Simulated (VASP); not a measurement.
# Na (P6_3/mmc) in VASP: further runs

The runs below take Na through relaxation of cell and atoms, with PBEsol.

All numbers are computed with VASP 6.6.1; they aren't measurements. Logs are shortened: lines on timing, memory, paths and dates and some standing lists are left out, and cuts for length are marked.

### Step 1. The cell of the first run

The structure is hexagonal, space group P6_3/mmc (No. 194). Conventional cell: a = 3.700 Å, b = 3.700 Å, c = 12.537 Å, α = 90.00°, β = 90.00°, γ = 120.00°. Within 4.9 Å of Na (site symmetry -6m2) lie 12 Na at 3.70 to 3.79 Å. Within 4.9 Å of Na (site symmetry -3m) lie 12 Na at 3.70 to 3.79 Å.

This isn't the form of Na at room conditions, which is bcc.

### Step 2. Relaxation of cell and atoms, PBEsol, target pressure 2 GPa, at which the enthalpy is minimised

File INCAR:

```
ALGO = Normal
EDIFF = 1E-6
EDIFFG = -0.01
ENCUT = 600
GGA = PS
IBRION = 2
ISIF = 3
ISMEAR = -1
LASPH = True
LCHARG = False
LREAL = False
LWAVE = False
NELM = 100
NSW = 60
PREC = Accurate
PSTRESS = 20.0
SIGMA = 0.05
```

File KPOINTS:

```
k-points
0
Gamma
  8 8 3
```

File POSCAR:

```
Na
1.0
    3.7003831212      0.0000000000      0.0000000000
   -1.8501915606      3.2046257867      0.0000000000
    0.0000000000      0.0000000000     12.5373215400
Na
4
Direct
    0.6666666667      0.3333333333      0.7500000000
    0.0000000000      0.0000000000      0.5000000000
    0.3333333333      0.6666666667      0.2500000000
    0.0000000000      0.0000000000      0.0000000000
```

Potentials or basis: VASP PAW PBE potentials, release 64 (Na_pv).

Command:

```sh
> cat potpaw_PBE.64/Na_pv/POTCAR > POTCAR
> mpirun -np 1 vasp_std > vasp.out
```

OUTCAR:

```text
EDIFF = 1E-6
   EDIFFG = -0.01
   ENCUT = 600
   GGA = PS
   IBRION = 2
   ISIF = 3
   ISMEAR = -1
   LASPH = True
   LREAL = False
   NELM = 100
   NSW = 60
   PREC = Accurate
   PSTRESS = 20.0

 ion  position               nearest neighbor table
   1  0.667  0.333  0.750-
   2  0.000  0.000  0.500-
   3  0.333  0.667  0.250-
   4  0.000  0.000  0.000-

  LATTYP: Found a hexagonal cell.
 ALAT       =     3.7003831212
 C/A-ratio  =     3.3881144545

  Lattice vectors:

 A1 = (   3.7003831212,   0.0000000000,   0.0000000000)
 A2 = (  -1.8501915606,   3.2046257867,   0.0000000000)
 A3 = (   0.0000000000,   0.0000000000,  12.5373215400)

Analysis of symmetry for initial positions (statically):
=====================================================================
 Subroutine PRICEL returns:
 Original cell was already a primitive cell.

 Routine SETGRP: Setting up the symmetry group for a
 hexagonal supercell.

 Subroutine GETGRP returns: Found 24 space group operations
 (whereof 12 operations were pure point group operations)
 out of a pool of 24 trial point group operations.

The static configuration has the point symmetry D_3d.
 The point group associated with its full space group is D_6h.

Analysis of symmetry for dynamics (positions and initial velocities):
=====================================================================
 Subroutine PRICEL returns:
 Original cell was already a primitive cell.

 Routine SETGRP: Setting up the symmetry group for a
 hexagonal supercell.

 Subroutine GETGRP returns: Found 24 space group operations
 (whereof 12 operations were pure point group operations)
 out of a pool of 24 trial point group operations.

The dynamic configuration has the point symmetry D_3d.
 The point group associated with its full space group is D_6h.

 Subroutine INISYM returns: Found 24 space group operations
 (whereof 12 operations are pure point group operations),
 and found     1 'primitive' translations

----------------------------------------------------------------------------------------

                                     Primitive cell

  volume of cell :     148.6719

  direct lattice vectors                    reciprocal lattice vectors
     3.700383121  0.000000000  0.000000000     0.270242288  0.156024458  0.000000000
    -1.850191561  3.204625787  0.000000000     0.000000000  0.312048915  0.000000000
     0.000000000  0.000000000 12.537321540     0.000000000  0.000000000  0.079761853

  length of vectors
     3.700383121  3.700383121 12.537321540     0.312048915  0.312048915  0.079761853

  position of ions in fractional coordinates (direct lattice)
     0.666666667  0.333333333  0.750000000
     0.000000000  0.000000000  0.500000000
     0.333333333  0.666666667  0.250000000
     0.000000000  0.000000000  0.000000000

  ion indices of the primitive-cell ions
   primitive index   ion index
                 1           1
                 2           2
                 3           3
                 4           4

----------------------------------------------------------------------------------------

 KPOINTS: k-points

Automatic generation of k-mesh.
 Grid dimensions read from file:
 generate k-points for:    8    8    3

 Generating k-lattice:

  Cartesian coordinates                     Fractional coordinates (reciprocal lattice)
     0.033780286  0.019503057  0.000000000     0.125000000 -0.000000000  0.000000000
     0.000000000  0.039006114  0.000000000     0.000000000  0.125000000  0.000000000
     0.000000000  0.000000000  0.026587284     0.000000000  0.000000000  0.333333333

  Length of vectors
     0.039006114  0.039006114  0.026587284

  Shift w.r.t. Gamma in fractional coordinates (k-lattice)
     0.000000000  0.000000000  0.000000000

 Subroutine IBZKPT returns following result:
 ===========================================

 Found     20 irreducible k-points:

 Following reciprocal coordinates:
            Coordinates               Weight
  0.000000  0.000000  0.000000      1.000000
  0.125000  0.000000  0.000000      6.000000
  0.250000  0.000000  0.000000      6.000000
  0.375000 -0.000000  0.000000      6.000000
  0.500000  0.000000  0.000000      3.000000
  0.125000  0.125000  0.000000      6.000000
[... 12 lines left out ...]
  0.250000  0.250000  0.333333     12.000000
  0.375000  0.250000  0.333333     12.000000
   k-points           NKPTS =     20   k-points in BZ     NKDIM =     20   number of bands    NBANDS=     18
   number of dos      NEDOS =    301   number of ions     NIONS =      4
   total plane-waves  NPLWV =  90000
   dimension x,y,z NGX =    30 NGY =   30 NGZ =  100
   dimension x,y,z NGXF=    60 NGYF=   60 NGZF=  200
   ions per type =               4
   NGX,Y,Z   is equivalent  to a cutoff of  13.48, 13.48, 13.26 a.u.
   NGXF,Y,Z  is equivalent  to a cutoff of  26.96, 26.96, 26.52 a.u.
 SYSTEM =  unknown system
   PREC   = accura    normal or accurate (medium, high low for compatibility)
   ISTART =      0    job   : 0-new  1-cont  2-samecut
   ICHARG =      2    charge: 1-file 2-atom 10-const
   ISPIN  =      1    spin polarized calculation?
   LNONCOLLINEAR =      F non collinear calculations
   LSORBIT =      F    spin-orbit coupling
   LASPH  =      T    aspherical Exc in radial PAW
   ENCUT  =  600.0 eV  44.10 Ry    6.64 a.u.   7.39  7.39 25.04*2*pi/ulx,y,z
   NELM   =    100;   NELMIN=  2; NELMDL= -5     # of ELM steps
   EDIFF  = 0.1E-05   stopping-criterion for ELM
   LREAL  =      F    real-space projection
   EDIFFG = -.1E-01   stopping-criterion for IOM
   NSW    =     60    number of steps for IOM
   IBRION =      2    ionic relax: 0-MD 1-quasi-New 2-CG
   NFREE  =      1    steps in history (QN), initial steepest desc. (CG)
   ISIF   =      3    stress and relaxation
   ISYM   =      2    0-nonsym 1-usesym 2-fastsym
   POTIM  = 0.5000    time-step for ionic-motion
   TEBEG  =    0.0;   TEEND  =   0.0 temperature during run
   PSTRESS=   20.0 pullay stress
   NELECT =      28.0000    total number of electrons
   NUPDOWN=      -1.0000    fix difference up-down
   EMIN   =  10.00;   EMAX   =-10.00  energy-range for DOS
   EFERMI =   0.00;   METHOD = LEGACY
   ISMEAR =    -1;   SIGMA  =   0.05  broadening in eV -4-tet -1-fermi 0-gaus
   EFERMI_NEDOS =   21; number of points for ismear=-14 and -15
   IALGO  =     38    algorithm
   IMIX   =      4    mixing-type and parameters
     AMIX     =   0.40;   BMIX     =  1.00
     AMIX_MAG =   1.60;   BMIX_MAG =  1.00
  volume/ion in A,a.u.               =      37.17       250.82
  Fermi-wavevector in a.u.,A,eV,Ry     =   0.938393  1.773305 11.981028  0.880581
  Thomas-Fermi vector in A             =   2.065600
   LORBIT       =      0    0 simple, 1 ext, 2 COOP (PROOUT), +10 PAW based schemes
   GGA     = PS    functional components
   LHFCALC =     F    Hartree Fock is set to
   AEXX    =    0.0000 exact exchange contribution
   IVDW    =     0    specifies the selected vdW correction
   LEPSILON=     F    determine dielectric tensor
   LRPA    =     F    only Hartree local field effects (RPA)
 conjugate gradient relaxation of ions
 non-spin polarized calculation
  energy-cutoff  :      600.00
  volume of cell :      148.67
 maximum number of plane-waves:      5024
 NGX is ok and might be reduce to    30

--------------------------------------- Ionic step        1  -------------------------------------------

 number of electron      27.9999992 magnetization

 Free energy of the ion-electron system (eV)
  ---------------------------------------------------
  ext. energy  EPLUGINS =         0.00000000
  ---------------------------------------------------
  free energy    TOTEN  =        -5.58534395 eV

  energy without entropy =       -5.56719662  energy(sigma->0) =       -5.57627028

------------------------ aborting loop because EDIFF is reached ----------------------------------------

  FORCE on cell =-STRESS in cart. coord.  units (eV):
  Direction    XX          YY          ZZ          XY          YZ          ZX
  --------------------------------------------------------------------------------------
  -------------------------------------------------------------------------------------
  Total        0.1583130      0.1583130     -0.7323593      0.0000000     -0.0000000      0.0000000
  in kB        1.7060763      1.7060763     -7.8923439      0.0000000     -0.0000000      0.0000000
  external PRESSURE =     -21.4933971 kB  Pullay stress =      20.0000000 kB

 VOLUME and BASIS-vectors are now :
 -----------------------------------------------------------------------------
  energy-cutoff  :      600.00
  volume of cell :      148.67
      direct lattice vectors                 reciprocal lattice vectors
     3.700383121  0.000000000  0.000000000     0.270242288  0.156024458  0.000000000
    -1.850191561  3.204625787  0.000000000     0.000000000  0.312048915  0.000000000
     0.000000000  0.000000000 12.537321540     0.000000000  0.000000000  0.079761853

 POSITION                                       TOTAL-FORCE (eV/Angst)
 -----------------------------------------------------------------------------------
      1.85019      1.06821      9.40299        -0.000000     -0.000000     -0.000000
      0.00000      0.00000      6.26866        -0.000000      0.000000      0.000000
     -0.00000      2.13642      3.13433         0.000000      0.000000      0.000000
      0.00000      0.00000      0.00000        -0.000000      0.000000      0.000000
 -----------------------------------------------------------------------------------
    total drift:                                0.000000      0.000000     -0.000000

  FREE ENERGIE OF THE ION-ELECTRON SYSTEM (eV)
  ---------------------------------------------------
  free  energy   TOTEN  =        -5.5853439493 eV
[... 228 lines left out ...]
 POSITION                                       TOTAL-FORCE (eV/Angst)
 -----------------------------------------------------------------------------------
      1.76504      1.01905      8.41382         0.000000     -0.000000     -0.000000
     -0.00000      0.00000      5.60921        -0.000000      0.000000      0.000000
     -0.00000      2.03810      2.80461         0.000000      0.000000      0.000000
      0.00000      0.00000      0.00000        -0.000000     -0.000000      0.000000
 -----------------------------------------------------------------------------------
    total drift:                               -0.000000      0.000000     -0.000000

  FREE ENERGIE OF THE ION-ELECTRON SYSTEM (eV)
  ---------------------------------------------------
  free  energy   TOTEN  =        -5.4742022373 eV

  energy  without entropy=       -5.4618765761  energy(sigma->0) =       -5.46803941

  enthalpy is  TOTEN    =        -3.9628934054 eV   P V=        1.5113088319

--------------------------------------- Ionic step        8  -------------------------------------------

 number of electron      28.0000024 magnetization

 Free energy of the ion-electron system (eV)
  ---------------------------------------------------
  ext. energy  EPLUGINS =         0.00000000
  ---------------------------------------------------
  free energy    TOTEN  =        -5.47328243 eV

  energy without entropy =       -5.46098124  energy(sigma->0) =       -5.46713183

 E-fermi :   0.9533     XC(G=0):  -7.0661

 val. band max:        0.7744512086   @ k =   0.2500   0.2500   0.3333
 cond. band min:       1.0119391573   @ k =   0.3750   0.1250   0.3333
 fundamental gap:      0.2374879487
 Fermi energy:         0.9532664102

 k-point     1 :       0.0000    0.0000    0.0000
  band No.  band energies     occupation
      1     -23.7760      2.00000
      2     -23.7383      2.00000
      3     -23.7381      2.00000
      4     -23.7100      2.00000
      5     -23.7100      2.00000
      6     -23.7047      2.00000
[... 10 lines left out ...]
     17       2.2629      0.00000
     18       7.4313      0.00000

 k-point     2 :       0.1250    0.0000    0.0000
  band No.  band energies     occupation
      1     -23.7722      2.00000
      2     -23.7398      2.00000
      3     -23.7396      2.00000
      4     -23.7173      2.00000
      5     -23.7125      2.00000
      6     -23.7101      2.00000
[... 10 lines left out ...]
     17       2.5125      0.00000
     18       7.5746      0.00000
[... 389 lines left out ...]
 VOLUME and BASIS-vectors are now :
 -----------------------------------------------------------------------------
  energy-cutoff  :      600.00
  volume of cell :      120.97
      direct lattice vectors                 reciprocal lattice vectors
     3.521056393  0.000000000 -0.000000000     0.284005676  0.163970753  0.000000000
    -1.760528196  3.049324284  0.000000000    -0.000000000  0.327941507 -0.000000000
    -0.000000000  0.000000000 11.266940067     0.000000000 -0.000000000  0.088755243

 POSITION                                       TOTAL-FORCE (eV/Angst)
 -----------------------------------------------------------------------------------
      1.76053      1.01644      8.45021         0.000000      0.000000      0.000000
     -0.00000      0.00000      5.63347         0.000000      0.000000      0.000000
     -0.00000      2.03288      2.81674        -0.000000     -0.000000     -0.000000
      0.00000      0.00000      0.00000         0.000000     -0.000000      0.000000
 -----------------------------------------------------------------------------------
    total drift:                               -0.000000      0.000000     -0.000000

  FREE ENERGIE OF THE ION-ELECTRON SYSTEM (eV)
  ---------------------------------------------------
  free  energy   TOTEN  =        -5.4732824327 eV

  energy  without entropy=       -5.4609812364  energy(sigma->0) =       -5.46713183

  enthalpy is  TOTEN    =        -3.9631953574 eV   P V=        1.5100870754

 reached required accuracy - stopping structural energy minimisation
```

Wall time 8.6 min (1 thread of Intel Xeon 8259CL, shared host); peak memory 0.27 GiB.

What came out:

```yaml
Free_energy: -5.4733 eV
Relaxed_volume: 30.24 Å³/atom
Relaxed_cell: a = 3.521 Å, b = 3.521 Å, c = 11.267 Å, α = 90.00°, β = 90.00°, γ = 120.00°
Space_group_after_relaxing_to_0.1_Å: P6_3/mmc (No. 194)
Energy_change_on_relaxing_the_run_minimises_the_enthalpy: +28.0 meV/atom
Ionic_steps: 8
Pressure_after_relaxing: 2.0 GPa
Band_gap_on_the_k_mesh: zero (bands 14 and 15 overlap by 3.65 eV)
```

Step by step:
```csv
step,energy change (eV),largest force (eV/Å),pressure (GPa),volume (Å³)
1,0.0000,0.0000,-0.15,148.67
2,0.0019,0.0000,0.44,138.19
3,0.0681,0.0000,1.49,125.56
4,0.1295,0.0000,2.14,119.91
5,0.1208,0.0000,2.05,120.59
6,0.1171,0.0000,2.06,120.71
7,0.1111,0.0000,1.96,121.07
8,0.1121,0.0000,1.96,120.97
```

Final structure:
```cif
data_structure
_symmetry_space_group_name_H-M 'P 1'
_symmetry_Int_Tables_number 1
_cell_length_a 3.5211
_cell_length_b 3.5211
_cell_length_c 11.2669
_cell_angle_alpha 90.000
_cell_angle_beta 90.000
_cell_angle_gamma 120.000
_cell_volume 120.97
loop_
_atom_site_label
_atom_site_type_symbol
_atom_site_fract_x
_atom_site_fract_y
_atom_site_fract_z
_atom_site_occupancy
Na1 Na 0.66667 0.33333 0.75000 1
Na2 Na 0.00000 0.00000 0.50000 1
Na3 Na 0.33333 0.66667 0.25000 1
Na4 Na 0.00000 0.00000 0.00000 1
```

Caveat: the cell is relaxed towards a set pressure, so the run minimises the enthalpy, not the energy; the volume moved by over 15 % at a fixed basis, so the end points are rough; the PAW data sets were made with another functional, which shifts forces and pressure a little.

### Step 3. Relaxation of cell and atoms, PBEsol, target pressure 5 GPa, at which the enthalpy is minimised

File INCAR:

```
PREC = Accurate ; ENCUT = 600
EDIFF = 1E-6 ; ISMEAR = -1
SIGMA = 0.05 ; LREAL = False
LASPH = True ; NELM = 100
ALGO = Fast ; ISIF = 3
LWAVE = False ; LCHARG = False
GGA = PS ; IBRION = 2
NSW = 60 ; EDIFFG = -0.01
PSTRESS = 50.0
```

File KPOINTS:

```
regular mesh
0
Gamma
  8 8 3
```

POSCAR is that of step 2.

Potentials or basis: VASP PAW PBE potentials, release 64 (Na_pv).

Command:

```sh
> cat potpaw_PBE.64/Na_pv/POTCAR > POTCAR
> mpirun -np 1 vasp_std > vasp.out
```

Run time: 14 min. Hardware: 1 thread of Intel Xeon 8259CL, shared host; peak memory 0.27 GiB.

It converged, with:

* Free energy: -5.1087 eV
* Relaxed volume: 25.88 Å³/atom
* Relaxed cell: a = 3.342 Å, b = 3.342 Å, c = 10.702 Å, α = 90.00°, β = 90.00°, γ = 120.00°
* Space group after relaxing (to 0.1 Å): P6_3/mmc (No. 194)
* Energy change on relaxing (the run minimises the enthalpy): +119.2 meV/atom
* Ionic steps: 8
* Pressure after relaxing: 5.0 GPa
* Band gap on the k mesh: zero (bands 14 and 15 overlap by 4.00 eV)

The path:
```csv
step,energy change (eV),largest force (eV/Å),pressure (GPa),volume (Å³)
1,0.0000,0.0000,-0.18,148.67
2,0.0874,0.0000,1.47,124.30
3,0.4887,0.0000,4.93,103.37
4,0.5140,0.0000,5.26,102.58
5,0.5098,0.0000,5.22,102.58
6,0.5069,0.0000,5.20,102.57
7,0.5069,0.0000,5.24,102.56
8,0.4766,0.0000,4.96,103.51
```

Final structure:
```
Na
1.0
     3.34187    0.00000    0.00000
    -1.67093    2.89414    0.00000
     0.00000    0.00000   10.70239
Na
4
Direct
  0.66667 0.33333 0.75000
  0.00000 0.00000 0.50000
  0.33333 0.66667 0.25000
  0.00000 0.00000 0.00000
```

Levels at points of the mesh, in eV from the Fermi level:
```tsv
k point	band 12	band 13	band 14	band 15	band 16	band 17
(0.00, 0.00, 0.00)	-24.62	-4.14	-2.78	-2.78	0.71	1.47
(0.50, 0.00, 0.00)	-24.63	0.21	0.37	1.21	1.42	1.80
```

Caveat: the cell is relaxed towards a set pressure, so the run minimises the enthalpy, not the energy; the volume moved by over 15 % at a fixed basis, so the end points are rough; the PAW data sets were made with another functional, which shifts forces and pressure a little.

[end of part 1 of 2]

The gap in the log of VASP goes by the Fermi energy; the results here count the filled bands.